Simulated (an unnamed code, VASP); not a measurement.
## One calculation of RuRhC4N4, two programs

```xyz
10
Lattice="5.8052 0.0000 0.0000 0.0000 5.8052 0.0000 0.0000 0.0000 5.8052" Properties=species:S:1:pos:R:3 pbc="T T T"
Ru    2.9026    2.9026    2.9026
Rh    0.0000    0.0000    0.0000
C     1.1139    1.1139    1.1139
C     1.1139    4.6913    4.6913
C     4.6913    1.1139    4.6913
C     4.6913    4.6913    1.1139
N     1.8064    1.8064    1.8064
N     1.8064    3.9989    3.9989
N     3.9989    1.8064    3.9989
N     3.9989    3.9989    1.8064
```

Alike in both runs: functional PBE; k mesh 8 × 8 × 8; occupations gaussian, width 0.1 eV; no spin polarisation.

The unnamed code relaxed the structure, and its values are those at the end. VASP's run is a single point on that final structure, the one shown.

|  | VASP | unnamed code |
| --- | --- | --- |
| version | VASP 6.6.1 | unnamed code |
| potentials or method | VASP PAW PBE potentials, release 64 (Ru_sv, Rh_sv_GW, C, N) | scalar-relativistic, plane waves, PAW |
| plane-wave cutoff (eV) | 700 | 420 |
| valence electrons in the cell | 69 | 69 |

The unnamed code gave:

- gap on the k mesh at the Fermi level (eV): none
- pressure (GPa): 0.0
- rms of the force components (eV/Å): 0.004

Q: What did VASP give for the same quantities?

A: gap on the k mesh at the Fermi level (eV): none; pressure (GPa): 0.0; rms of the force components (eV/Å): 0.130.

A gap of «none» marks a metal or a gap that the smearing closes. The functional is the same, so the differences come from potentials, cutoffs and numerics.

Noted on VASP's run: the standard files for N, O and F lose accuracy on very short bonds.

Run times:

|  | unnamed code | VASP |
| --- | --- | --- |
| wall time | 101 s | not given |
| run on | 1 thread | 1 core |
| processor | Intel Xeon Platinum 8488C (Sapphire Rapids) | AMD EPYC 7R43 (Zen 3) |
| launch command | `dft run input.yaml --threads 1 --pin off --max-ram 2560MiB --backend cpu --events-out ev --progress --plain --runs-dir out` | `mpirun -np 1 vasp_std > vasp.out` |

Each time is that of a single run on a shared host, so it is rough. The unnamed code's time covers its whole relaxation, of 4 steps. The unnamed code was a development build. These times show the scale of the cost.
